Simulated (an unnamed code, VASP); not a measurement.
# Two plane-wave programs on SnO2

INCAR

```
PREC = Accurate
ENCUT = 520
EDIFF = 1E-6
ISMEAR = 0
SIGMA = 0.05
LREAL = False
LASPH = True
NELM = 120
ALGO = Normal
ISIF = 2
LWAVE = False
LCHARG = False
LDIPOL = True
IDIPOL = 3
DIPOL = 0.5 0.5 0.367
GGA = PE
IVDW = 12
NBANDS = 35
GGA_COMPAT = False
NELMDL = -8
```

KPOINTS

```
regular mesh
0
Gamma
  9 9 1
```

Contents of POSCAR:

```
SnO2
1.0
    3.0899079912      0.0000000000      0.0000000000
   -1.5449539956      2.6759388157      0.0000000000
    0.0000000000      0.0000000000     22.4214622720
Sn O
2 4
Direct
    0.0000000000      0.0000000000      0.2555750155
    0.8333333333      2.0000000000      0.4790542460
    0.3333333333      0.6666666667      0.3104494725
    0.3333333333      0.6666666667      0.2007005585
    0.5000000000      1.3333333333      0.5339287031
    0.5000000000      1.3333333333      0.4241797890
```

Input for the unnamed code:

```yaml
crystal:
  lattice:
    - [3.0899079912, 0.0, 0.0]
    - [-1.5449539956, 2.6759388157, 0.0]
    - [0.0, 0.0, 22.421462272]
  atoms:
    - { symbol: Sn, position: [0.0, 0.0, 0.2555750155] }
    - { symbol: O, position: [0.3333333333, 0.6666666667, 0.3104494725] }
    - { symbol: O, position: [0.3333333333, 0.6666666667, 0.2007005585] }
    - { symbol: Sn, position: [0.8333333333, 2.0, 0.479054246] }
    - { symbol: O, position: [0.5, 1.3333333333, 0.5339287031] }
    - { symbol: O, position: [0.5, 1.3333333333, 0.424179789] }
basis:
  ecutwfc: 420
kpoints:
  mp_grid: { grid: [9, 9, 1] }
hamiltonian:
  xc: pbe
  pseudopotentials: { kind: paw, paw: { folder: soft_1 } }
  dispersion: d3bj
scf:
  occupations: { method: gaussian, width: 0.05 }
output:
  forces: true
  eigenvalues: true
efield:
  axis: 3
  dipole_correction: true
  ramp_width: 0.04
```

Alike in both runs: task single point; functional PBE; dispersion D3(BJ); k mesh 9 × 9 × 1; occupations gaussian, width 0.05 eV; no spin polarisation.

```csv
,VASP,unnamed code
version,VASP 6.6.1,unnamed code
potentials or method,"VASP PAW PBE potentials, release 64 (Sn_d, O)","scalar-relativistic, plane waves, PAW"
plane-wave cutoff (eV),520,420
valence electrons in the cell,52,52
```

VASP gave:

* gap on the k mesh at the Fermi level (eV): 0.35
* least direct gap on the mesh (eV): 0.89
* rms of the force components (eV/Å): 0.028

Q: Estimate the unnamed code's values.

A: gap on the k mesh at the Fermi level (eV): 0.38; least direct gap on the mesh (eV): 0.92; rms of the force components (eV/Å): 0.033.

Cost of the runs:

- unnamed code: 31 s of wall time on 1 thread of an Arm Neoverse V2, started by `dft run input.yaml --threads 1 --pin off --max-ram 3072MiB --backend cpu --events-out ev --progress --plain --runs-dir out`.

Each time is that of a single run on a shared host, so it is rough. A run may also have computed things that aren't shown. The unnamed code was a development build.
